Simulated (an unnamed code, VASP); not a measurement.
# HgH2: VASP beside the unnamed code

```
Hg H
1.0
     3.56008    0.00000    0.00000
     0.00000    3.56008    0.00000
     0.00000    0.00000    5.43197
Hg H
2 4
Direct
  0.00000 0.50000 0.70000
  0.50000 0.00000 0.30000
  0.00000 0.00000 0.00000
  0.50000 0.50000 0.00000
  0.00000 0.50000 0.27000
  0.50000 0.00000 0.73000
```

Alike in both runs: task relaxation of cell and atoms; functional PBE; k mesh 6 × 6 × 4; occupations gaussian, width 0.1 eV; no spin polarisation.

|  | VASP | unnamed code |
| --- | --- | --- |
| version | VASP 6.6.1 | unnamed code |
| potentials or method | VASP PAW PBE potentials, release 64 (Hg, H), cutoff 600 eV | scalar-relativistic, plane waves, PAW |
| valence electrons in the cell | 28 | 44 |

The unnamed code gave:

* gap on the k mesh at the Fermi level, each at its own relaxed structure (eV): none
* relaxed volume (Å³/atom): 16.58
* relaxed cell length with the largest relative difference (Å): 7.044

Task: Which values does VASP return?

Result: gap on the k mesh at the Fermi level, each at its own relaxed structure (eV): none; relaxed volume (Å³/atom): 15.33; relaxed cell length with the largest relative difference (Å): 6.399.

A gap of «none» marks a metal or a gap that the smearing closes. One of these differences is far larger than is usual between the two programs; its cause wasn't traced. VASP's potentials hold 28 valence electrons a cell and the unnamed code's 44, so a difference there can come from the potentials and not from the codes.

Spin-orbit coupling is off throughout. Noted on VASP's run: the volume moved by over 15 %.

Run times:

|  | VASP | unnamed code |
| --- | --- | --- |
| wall time | not given | 60 s |
| run on | 1 core | 1 thread |
| processor | Intel Xeon 6975P-C (Granite Rapids) | Intel Xeon Platinum 8488C (Sapphire Rapids) |
| launch command | `mpirun -np 1 vasp_std > vasp.out` | `dft run input.yaml --threads 1 --pin off --max-ram 2560MiB --backend cpu --events-out ev --progress --plain --runs-dir out` |

Each run was timed once on a shared host, so it is rough. The unnamed code's time covers its whole relaxation, of 20 steps. The unnamed code was a development build. These times show the scale of the cost.
